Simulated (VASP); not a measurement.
# BaTiO3 (P4mm) in VASP: single point with PBE

Aim: the single point of BaTiO3 with PBE.

Everything below comes from runs of VASP 6.6.1. Logs are shortened: lines on timing, memory, paths and dates and some standing lists are left out, and cuts for length are marked.

### 1 The cell of the first run

Symmetry: P4mm, No. 99, tetragonal system. The conventional cell has a = 4.000 Å, b = 4.000 Å, c = 4.018 Å, α = 90.00°, β = 90.00°, γ = 90.00°. Within 3.7 Å of Ba (site symmetry 4mm) lie 12 O at 2.79 to 2.88 Å and 8 Ti at 3.45 to 3.49 Å. Ti (site symmetry 4mm) has 6 O at 1.89 to 2.13 Å within 2.5 Å. Within 2.5 Å of O (site symmetry 4mm) lie 2 Ti at 1.89 to 2.13 Å. O (site symmetry 2mm) has 2 Ti at 2.00 Å and 4 Ba at 2.79 to 2.88 Å and 8 O at 2.83 to 2.84 Å within 2.9 Å.

### 2 Single point, PBE

POSCAR reads:

```
BaTiO3
1.0
    3.9998000000      0.0000000000      0.0000000000
    0.0000000000      3.9998000000      0.0000000000
    0.0000000000      0.0000000000      4.0180000000
Ba Ti O
1 1 3
Direct
    0.0000000000      0.0000000000      0.0000000000
    0.5000000000      0.5000000000      0.4900000000
    0.5000000000      0.5000000000      0.0190000000
    0.5000000000      0.0000000000      0.5170000000
    0.0000000000      0.5000000000      0.5170000000
```

INCAR.step1 reads:

```
PREC     = Accurate       # precision mode
ENCUT    = 520            # plane-wave cutoff, eV
EDIFF    = 1E-6           # SCF threshold, eV
ISMEAR   = 0              # smearing method
SIGMA    = 0.01           # smearing width, eV
LREAL    = False          # projectors in reciprocal space
LASPH    = True           # aspherical terms in the spheres
NELM     = 120            # most SCF steps
ALGO     = Normal         # electronic algorithm
ISIF     = 2              # what is computed and relaxed
LWAVE    = False          # write WAVECAR
LCHARG   = True           # write CHGCAR
LMAXMIX  = 4              # l up to which the mixer works
GGA      = PE             # functional
NBANDS   = 28             # bands
GGA_COMPAT= False        
NEDOS    = 2001           # points of the DOS
LORBIT   = 11             # projections on sites
```

KPOINTS.step1 reads:

```
regular mesh
0
Gamma
  4 4 4
```

INCAR.step2 reads:

```
PREC     = Accurate       # precision mode
ENCUT    = 520            # plane-wave cutoff, eV
EDIFF    = 1E-6           # SCF threshold, eV
ISMEAR   = -5             # smearing method
SIGMA    = 0.01           # smearing width, eV
LREAL    = False          # projectors in reciprocal space
LASPH    = True           # aspherical terms in the spheres
NELM     = 120            # most SCF steps
ALGO     = Normal         # electronic algorithm
ISIF     = 2              # what is computed and relaxed
LWAVE    = False          # write WAVECAR
LCHARG   = False          # write CHGCAR
LMAXMIX  = 4              # l up to which the mixer works
GGA      = PE             # functional
LORBIT   = 11             # projections on sites
NEDOS    = 1001           # points of the DOS
ICHARG   = 11             # starting density
GGA_COMPAT= False
```

KPOINTS.step2 reads:

```
regular mesh
0
Gamma
  6 6 6
```

Potentials or basis: VASP PAW PBE potentials, release 64 (Ba_sv, Ti_sv, O).

Launch:

```bash
> cat potpaw_PBE.64/Ba_sv/POTCAR potpaw_PBE.64/Ti_sv/POTCAR potpaw_PBE.64/O/POTCAR > POTCAR
> cp INCAR.step1 INCAR
> cp KPOINTS.step1 KPOINTS
> mpirun -np 1 vasp_std > vasp.out
> cp INCAR.step2 INCAR
> cp KPOINTS.step2 KPOINTS
> mpirun -np 1 vasp_std > vasp.out
```

OUTCAR:

```text
PREC = Accurate
   ENCUT = 520
   EDIFF = 1E-6
   ISMEAR = -5
   LREAL = False
   LASPH = True
   NELM = 120
   ISIF = 2
   GGA = PE
   LORBIT = 11
   ICHARG = 11

 ion  position               nearest neighbor table
   1  0.000  0.000  0.000-   4 2.79   5 2.79   5 2.79   4 2.79   3 2.83   3 2.83   3 2.83   3 2.83
                             4 2.88   5 2.88   5 2.88   4 2.88   2 3.45   2 3.45   2 3.45   2 3.45
   2  0.500  0.500  0.490-   3 1.89   4 2.00   5 2.00   4 2.00   5 2.00   3 2.13   1 3.45   1 3.45
                             1 3.45   1 3.45   1 3.49   1 3.49   1 3.49   1 3.49
   3  0.500  0.500  0.019-   2 1.89   2 2.13   1 2.83   1 2.83   1 2.83   1 2.83
   4  0.500  0.000  0.517-   2 2.00   2 2.00   1 2.79   1 2.79   1 2.88   1 2.88
   5  0.000  0.500  0.517-   2 2.00   2 2.00   1 2.79   1 2.79   1 2.88   1 2.88

  LATTYP: Found a simple tetragonal cell.
 ALAT       =     3.9998000000
 C/A-ratio  =     1.0045502275

  Lattice vectors:

 A1 = (   3.9998000000,   0.0000000000,   0.0000000000)
 A2 = (   0.0000000000,   3.9998000000,   0.0000000000)
 A3 = (   0.0000000000,   0.0000000000,   4.0180000000)

Analysis of symmetry for initial positions (statically):
=====================================================================
 Subroutine PRICEL returns:
 Original cell was already a primitive cell.

 Routine SETGRP: Setting up the symmetry group for a
 simple tetragonal supercell.

 Subroutine GETGRP returns: Found  8 space group operations
 (whereof  8 operations were pure point group operations)
 out of a pool of 16 trial point group operations.

The static configuration has the point symmetry C_4v.

Analysis of symmetry for dynamics (positions and initial velocities):
=====================================================================
 Subroutine PRICEL returns:
 Original cell was already a primitive cell.

 Routine SETGRP: Setting up the symmetry group for a
 simple tetragonal supercell.

 Subroutine GETGRP returns: Found  8 space group operations
 (whereof  8 operations were pure point group operations)
 out of a pool of 16 trial point group operations.

The dynamic configuration has the point symmetry C_4v.

 Subroutine INISYM returns: Found  8 space group operations
 (whereof  8 operations are pure point group operations),
 and found     1 'primitive' translations

----------------------------------------------------------------------------------------

                                     Primitive cell

  volume of cell :      64.2816

  direct lattice vectors                    reciprocal lattice vectors
     3.999800000  0.000000000  0.000000000     0.250012501  0.000000000  0.000000000
     0.000000000  3.999800000  0.000000000     0.000000000  0.250012501  0.000000000
     0.000000000  0.000000000  4.018000000     0.000000000  0.000000000  0.248880040

  length of vectors
     3.999800000  3.999800000  4.018000000     0.250012501  0.250012501  0.248880040

  position of ions in fractional coordinates (direct lattice)
     0.000000000  0.000000000  0.000000000
     0.500000000  0.500000000  0.490000000
     0.500000000  0.500000000  0.019000000
     0.500000000  0.000000000  0.517000000
     0.000000000  0.500000000  0.517000000

  ion indices of the primitive-cell ions
   primitive index   ion index
                 1           1
                 2           2
                 3           3
                 4           4
                 5           5

----------------------------------------------------------------------------------------

 KPOINTS: regular mesh

Automatic generation of k-mesh.
 Grid dimensions read from file:
 generate k-points for:    6    6    6

 Generating k-lattice:

  Cartesian coordinates                     Fractional coordinates (reciprocal lattice)
     0.041668750  0.000000000  0.000000000     0.166666667  0.000000000  0.000000000
     0.000000000  0.041668750  0.000000000     0.000000000  0.166666667  0.000000000
     0.000000000  0.000000000  0.041480007     0.000000000  0.000000000  0.166666667

  Length of vectors
     0.041668750  0.041668750  0.041480007

  Shift w.r.t. Gamma in fractional coordinates (k-lattice)
     0.000000000  0.000000000  0.000000000

 TETIRR: Found    324 inequivalent tetrahedra from     1296

 Subroutine IBZKPT returns following result:
 ===========================================

 Found     40 irreducible k-points:

 Following reciprocal coordinates:
            Coordinates               Weight
  0.000000  0.000000  0.000000      1.000000
  0.166667  0.000000  0.000000      4.000000
  0.333333  0.000000  0.000000      4.000000
  0.500000  0.000000  0.000000      2.000000
  0.166667  0.166667  0.000000      4.000000
  0.333333  0.166667  0.000000      8.000000
[... 16 lines left out ...]
  0.333333  0.000000  0.333333      8.000000
  0.500000  0.000000  0.333333      4.000000
 [... further k-points ...]
   k-points           NKPTS =     40   k-points in BZ     NKDIM =     40   number of bands    NBANDS=     24
   number of dos      NEDOS =   1001   number of ions     NIONS =      5
   total plane-waves  NPLWV =  27000
   dimension x,y,z NGX =    30 NGY =   30 NGZ =   30
   dimension x,y,z NGXF=    60 NGYF=   60 NGZF=   60
   ions per type =               1   1   3
   NGX,Y,Z   is equivalent  to a cutoff of  12.47, 12.47, 12.41 a.u.
   NGXF,Y,Z  is equivalent  to a cutoff of  24.94, 24.94, 24.83 a.u.
 SYSTEM =  unknown system
   PREC   = accura    normal or accurate (medium, high low for compatibility)
   ISTART =      0    job   : 0-new  1-cont  2-samecut
   ICHARG =     11    charge: 1-file 2-atom 10-const
   ISPIN  =      1    spin polarized calculation?
   LNONCOLLINEAR =      F non collinear calculations
   LSORBIT =      F    spin-orbit coupling
   LASPH  =      T    aspherical Exc in radial PAW
   ENCUT  =  520.0 eV  38.22 Ry    6.18 a.u.   7.44  7.44  7.47*2*pi/ulx,y,z
   NELM   =    120;   NELMIN=  2; NELMDL=  0     # of ELM steps
   EDIFF  = 0.1E-05   stopping-criterion for ELM
   LREAL  =      F    real-space projection
   EDIFFG = 0.1E-04   stopping-criterion for IOM
   NSW    =      0    number of steps for IOM
   IBRION =     -1    ionic relax: 0-MD 1-quasi-New 2-CG
   NFREE  =      0    steps in history (QN), initial steepest desc. (CG)
   ISIF   =      2    stress and relaxation
   ISYM   =      2    0-nonsym 1-usesym 2-fastsym
   POTIM  = 0.5000    time-step for ionic-motion
   TEBEG  =    0.0;   TEEND  =   0.0 temperature during run
   PSTRESS=    0.0 pullay stress
   NELECT =      40.0000    total number of electrons
   NUPDOWN=      -1.0000    fix difference up-down
   EMIN   =  10.00;   EMAX   =-10.00  energy-range for DOS
   EFERMI =   0.00;   METHOD = LEGACY
   ISMEAR =    -5;   SIGMA  =   0.01  broadening in eV -4-tet -1-fermi 0-gaus
   EFERMI_NEDOS =   21; number of points for ismear=-14 and -15
   IALGO  =     38    algorithm
   IMIX   =      4    mixing-type and parameters
     AMIX     =   0.40;   BMIX     =  1.00
     AMIX_MAG =   1.60;   BMIX_MAG =  1.00
  volume/ion in A,a.u.               =      12.86        86.76
  Fermi-wavevector in a.u.,A,eV,Ry     =   1.397653  2.641181 26.578078  1.953434
  Thomas-Fermi vector in A             =   2.520888
   LORBIT       =     11    0 simple, 1 ext, 2 COOP (PROOUT), +10 PAW based schemes
   GGA     = PE    functional components
   LHFCALC =     F    Hartree Fock is set to
   AEXX    =    0.0000 exact exchange contribution
   IVDW    =     0    specifies the selected vdW correction
   LEPSILON=     F    determine dielectric tensor
   LRPA    =     F    only Hartree local field effects (RPA)
 non-spin polarized calculation
 Fermi weights with tetrahedron method with Bloechl corrections
  energy-cutoff  :      520.00
  volume of cell :       64.28
 maximum number of plane-waves:      1751
 NGX is ok and might be reduce to    30

 number of electron      39.9999977 magnetization

 Free energy of the ion-electron system (eV)
  ---------------------------------------------------
  ext. energy  EPLUGINS =         0.00000000
  ---------------------------------------------------
  free energy    TOTEN  =       -39.98209049 eV

  energy without entropy =      -39.98209049  energy(sigma->0) =      -39.98209049

 E-fermi :   3.9064     XC(G=0): -11.2423

 val. band max:        3.8498231202   @ k =   0.5000   0.5000   0.5000
 cond. band min:       5.6112877251   @ k =   0.0000   0.0000   0.0000
 fundamental gap:      1.7614646048
 Fermi energy:         3.9064277783

 k-point     1 :       0.0000    0.0000    0.0000
  band No.  band energies     occupation
      1     -52.7645      2.00000
      2     -29.0036      2.00000
      3     -28.9756      2.00000
      4     -28.9756      2.00000
      5     -21.0123      2.00000
      6     -13.0728      2.00000
[... 16 lines left out ...]
     23       5.8286      0.00000
     24       7.8018      0.00000

 k-point     2 :       0.1667    0.0000    0.0000
  band No.  band energies     occupation
      1     -52.7642      2.00000
      2     -29.0031      2.00000
      3     -28.9888      2.00000
      4     -28.9752      2.00000
      5     -20.9831      2.00000
      6     -13.0982      2.00000
[... 16 lines left out ...]
     23       6.1853      0.00000
     24       7.8742      0.00000
[... 565 lines left out ...]
     23       7.3473      0.00000
     24       8.5359      0.00000

 k-point    24 :       0.5000    0.0000    0.3333
  band No.  band energies     occupation
      1     -52.7628      2.00000
      2     -29.0384      2.00000
      3     -29.0256      2.00000
      4     -28.9723      2.00000
      5     -20.8381      2.00000
      6     -12.8895      2.00000
[... 16 lines left out ...]
     23       7.5894      0.00000
     24       8.5881      0.00000

 [... further k-points ...]

------------------------ aborting loop because EDIFF is reached ----------------------------------------

  FORCE on cell =-STRESS in cart. coord.  units (eV):
  Direction    XX          YY          ZZ          XY          YZ          ZX
  --------------------------------------------------------------------------------------
  -------------------------------------------------------------------------------------
  Total        1.5353047      1.5353047      1.9369431      0.0000000      0.0000000      0.0000000
  in kB       38.2664940     38.2664940     48.2770751      0.0000000      0.0000000      0.0000000
  external PRESSURE =      41.6033544 kB  Pullay stress =       0.0000000 kB

 VOLUME and BASIS-vectors are now :
 -----------------------------------------------------------------------------
  energy-cutoff  :      520.00
  volume of cell :       64.28
      direct lattice vectors                 reciprocal lattice vectors
     3.999800000  0.000000000  0.000000000     0.250012501  0.000000000  0.000000000
     0.000000000  3.999800000  0.000000000     0.000000000  0.250012501  0.000000000
     0.000000000  0.000000000  4.018000000     0.000000000  0.000000000  0.248880040

 POSITION                                       TOTAL-FORCE (eV/Angst)
 -----------------------------------------------------------------------------------
      0.00000      0.00000      0.00000         0.000000      0.000000      0.077798
      1.99990      1.99990      1.96882         0.000000     -0.000000     -0.124337
      1.99990      1.99990      0.07634        -0.000000      0.000000      0.281078
      1.99990      0.00000      2.07731         0.000000     -0.000000     -0.117270
      0.00000      1.99990      2.07731         0.000000      0.000000     -0.117270
 -----------------------------------------------------------------------------------
    total drift:                                0.000000      0.000000     -0.004378

  FREE ENERGIE OF THE ION-ELECTRON SYSTEM (eV)
  ---------------------------------------------------
  free  energy   TOTEN  =       -39.9820904876 eV

  energy  without entropy=      -39.9820904876  energy(sigma->0) =      -39.98209049

 total charge

# of ion       s       p       d       tot
------------------------------------------
    1        2.008   5.652   0.330   7.991
    2        2.213   6.269   1.723  10.206
    3        1.566   3.467   0.000   5.033
    4        1.564   3.467   0.000   5.031
    5        1.564   3.467   0.000   5.031
--------------------------------------------------
tot          8.914  22.322   2.054  33.290
```

Wall time 91 s (1 thread of Intel Xeon 8481C, shared host); peak memory 0.2 GiB.

Results:

```
Valence electrons inside the program's atomic spheres : Ba 7.99; Ti 10.21; O 5.03
```

Caveat: spin-orbit coupling is left out, which moves the levels of the heavy elements.
